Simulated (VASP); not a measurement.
A run of VASP 6.6.1 is set up as follows.

File INCAR:

```
PREC = Accurate ; ENCUT = 600
EDIFF = 1E-6 ; ISMEAR = 0
SIGMA = 0.1 ; LREAL = Auto
LASPH = T ; NELM = 60
ALGO = Normal ; ISIF = 3
LWAVE = F ; LCHARG = F
GGA = PE ; IBRION = 2
NSW = 45 ; EDIFFG = -0.04
ISYM = 0
```

Contents of KPOINTS:

```
Automatic mesh
0
Gamma
  3 3 2
```

POSCAR

```
AlGaAs2
1.0
    2.8879308943      2.8894541685      5.7072341848
   -2.8866402745     -2.8857205902      5.7047220857
    8.6194361043     -5.7314980605      2.8520902433
Al Ga As
5 5 10
Direct
    0.4001748237      0.9993133416      0.2004281317
    0.3006978274      0.4983089989      0.3995244555
    0.8000258583      0.9990551496      0.3994361872
    0.7006243631      0.4992845984      0.5997080969
    0.8998012715      0.4987766455      0.2005488768
    0.2003906240      0.9990038713      0.5997655185
    0.1003404827      0.4986679061      0.8000238743
    0.6000885317      0.9992352834      0.7999615662
    0.0002607392      0.9988671052      0.0001932722
    0.5001514177      0.4992580677      0.9998689912
    0.5763872440      0.8734148669      0.5991424085
    0.4759428998      0.3746344777      0.7993405840
    0.9754673122      0.8741327764      0.7999813883
    0.3752127873      0.8747206118      0.0008285919
    0.7740764037      0.8730521563      0.2004404613
    0.6747585068      0.3734969582      0.4001670632
    0.1747372965      0.8729509314      0.3989386679
    0.0749228674      0.3747436433      0.5991743488
    0.8751679890      0.3743459517      0.0008542148
    0.2741334018      0.3733386215      0.2002693771
```

Potentials or basis: VASP PAW PBE potentials, release 64 (Al, Ga_d, As).

Run with:

```bash
$ cat potpaw_PBE.64/Al/POTCAR potpaw_PBE.64/Ga_d/POTCAR potpaw_PBE.64/As/POTCAR > POTCAR
$ mpirun -np 1 vasp_std > vasp.out
```

Problem. Estimate the space group after relaxing (to 0.1 Å).

Solution. P1 (No. 1).

Problem. What does it give for the relaxed cell?

Solution. a = 7.018 Å, b = 7.017 Å, c = 10.749 Å, α = 83.87°, β = 70.96°, γ = 70.88°.

Problem. Estimate the relaxed volume.

Solution. 23.64 Å³/atom.

Final structure:
```xyz
20
Lattice="2.8770 2.8784 5.7177 -2.8773 -2.8763 5.7168 8.6229 -5.7457 2.8574" Properties=species:S:1:pos:R:3 pbc="T T T"
Al    0.0040   -2.8739    8.5755
Al    2.8758   -2.8636    5.7126
Al    2.8717   -2.8659   11.4300
Al    5.7501   -2.8649    8.5746
Al    2.8831    0.0028    8.5716
Ga    2.8729   -5.7420    8.5722
Ga    5.7524   -5.7423    5.7121
Ga    5.7492   -5.7434   11.4308
Ga   -2.8721   -2.8735    5.7144
Ga    8.6244   -5.7414    8.5725
As    4.3119   -4.2961    9.9987
As    7.1841   -4.3001    7.1453
As    7.1897   -4.3029   12.8580
As   -1.4305   -1.4397    7.1463
As    1.4438   -1.4346    9.9881
As    4.3171   -1.4313    7.1352
As    1.4322   -4.3011    7.1279
As    4.3046   -4.3050    4.2807
As    1.4475    1.4380    7.1445
As    1.4417   -1.4356    4.2727
```

Run time: the PBE cell relaxation behind this (20 atoms in its input) took 36 min of wall time on one MPI rank of virtual AMD Turin. The host was shared with other jobs.
